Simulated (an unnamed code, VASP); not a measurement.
Two plane-wave programs on Zn

```xyz
5
Lattice="2.7973 0.0000 0.0000 -1.3986 2.4225 0.0000 0.0000 0.0000 14.3727" Properties=species:S:1:pos:R:3 pbc="T T T"
Zn    0.0000    0.0000   11.8568
Zn    1.3986    0.8075    9.5380
Zn    0.0000    0.0000    7.1863
Zn    1.3986    0.8075    4.8347
Zn    0.0000    0.0000    2.5159
```

Alike in both runs: task single point; functional PBE; k mesh 15 × 15 × 4; occupations gaussian, width 0.1 eV; no spin polarisation.

|  | VASP | unnamed code |
| --- | --- | --- |
| version | VASP 6.6.1 | unnamed code |
| potentials or method | VASP PAW PBE potentials, release 64 (Zn) | scalar-relativistic, plane waves, PAW |
| plane-wave cutoff (eV) | 400 | 420 |
| valence electrons in the cell | 60 | 60 |

```tsv
	VASP	unnamed code	unnamed code less VASP
gap on the k mesh at the Fermi level (eV)	none	none	-
rms of the force components (eV/Å)	0.078	0.077	-0.0006
```

Atom by atom the forces differ by 0.004 eV/Å (rms over components). A gap of «none» marks a metal or a gap that the smearing closes.

How long it took:

|  | VASP | unnamed code |
| --- | --- | --- |
| wall time | not given | 94 s |
| run on | 1 core | 2 threads |
| processor | Intel Xeon 8259CL | Intel Xeon at 2.5 GHz (Skylake/Cascade Lake) |
| launch command | `mpirun -np 1 vasp_std > vasp.out` | `dft run input.yaml --threads 2 --pin off --max-ram 4096MiB --backend cpu --events-out ev --progress --plain --runs-dir out` |

Each time is that of a single run on a host shared with other jobs, which can slow it. A time includes anything else that the run computed. The unnamed code was a development build. These times show the scale of the cost.
